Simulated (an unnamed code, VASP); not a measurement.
# Two plane-wave programs on InSb2As3

Contents of INCAR:

```
PREC = Accurate ; ENCUT = 600
EDIFF = 1E-7 ; ISMEAR = 0
SIGMA = 0.1 ; LREAL = F
LASPH = T ; NELM = 100
ALGO = Normal ; ISIF = 3
LWAVE = F ; LCHARG = F
GGA = PE ; IBRION = 2
NSW = 100 ; EDIFFG = -0.01
```

The input KPOINTS:

```
Automatic mesh
0
Gamma
  6 6 10
```

File POSCAR:

```
InSb2As3
1.0
    6.9516228379      0.0000000000      0.0000000000
   -3.4758114189      6.0202819751      0.0000000000
    0.0000000000      0.0000000000      4.0429892204
In Sb As
1 2 3
Direct
    0.0000000000      0.0000000000      0.5000000000
    0.3333333333      0.6666666667      0.0000000000
    0.6666666667      0.3333333333      0.0000000000
    0.5000000000      0.0000000000      0.5000000000
    0.0000000000      0.5000000000      0.5000000000
    0.5000000000      0.5000000000      0.5000000000
```

Input for the unnamed code:

```yaml
crystal:
  lattice:
    - [6.9516228379, 0.0, 0.0]
    - [-3.4758114189, 6.0202819751, 0.0]
    - [0.0, 0.0, 4.0429892204]
  atoms:
    - { symbol: In, position: [0.0, 0.0, 0.5] }
    - { symbol: Sb, position: [0.3333333333, 0.6666666667, 0.0] }
    - { symbol: Sb, position: [0.6666666667, 0.3333333333, 0.0] }
    - { symbol: As, position: [0.5, 0.0, 0.5] }
    - { symbol: As, position: [0.0, 0.5, 0.5] }
    - { symbol: As, position: [0.5, 0.5, 0.5] }
basis:
  ecutwfc: 420
kpoints:
  mp_grid: { grid: [6, 6, 10] }
hamiltonian:
  xc: pbe
scf:
  occupations: { method: gaussian, width: 0.1 }
output:
  forces: true
  stress: true
  eigenvalues: true
  write_density: true
  write_potential: true
  elf: true
  volumetric_format: npy
relax:
  adjacent_minimum: "off"
  f_tol: 0.01
  max_steps: 80
  cell: { stress_tol: 0.05 }
```

Alike in both runs: task relaxation of cell and atoms; functional PBE; k mesh 6 × 6 × 10; occupations gaussian, width 0.1 eV; no spin polarisation.

```csv
,VASP,unnamed code
version,VASP 6.6.1,unnamed code
potentials or method,"VASP PAW PBE potentials, release 64 (In_d, Sb, As)","scalar-relativistic, plane waves, PAW"
plane-wave cutoff (eV),600,420
valence electrons in the cell,38,88
```

```csv
,VASP,unnamed code,unnamed code less VASP
"gap on the k mesh at the Fermi level, each at its own relaxed structure (eV)",none,none,-
relaxed volume (Å³/atom),28.96,28.99,+0.024
relaxed length of the cell vector where the two differ most in proportion (Å),7.161,7.166,+0.0048
```

A gap of «none» marks a metal or a gap that the smearing closes. VASP's potentials hold 38 valence electrons a cell and the unnamed code's 88, so a difference there can come from the potentials and not from the codes.

Spin-orbit coupling is off throughout.

How long it took:

|  | unnamed code | VASP |
| --- | --- | --- |
| wall time | 122 s | not given |
| run on | 1 thread | 1 core |
| processor | Arm Neoverse V2 | Intel Xeon 6975P-C (Granite Rapids) |
| launch command | `dft run input.yaml --threads 1 --pin off --max-ram 2560MiB --backend cpu --events-out ev --progress --plain --runs-dir out` | `mpirun -np 1 vasp_std > vasp.out` |

Each run was timed once on a shared host, so it is rough. The unnamed code's time covers its whole relaxation, of 5 steps. The unnamed code was a development build.
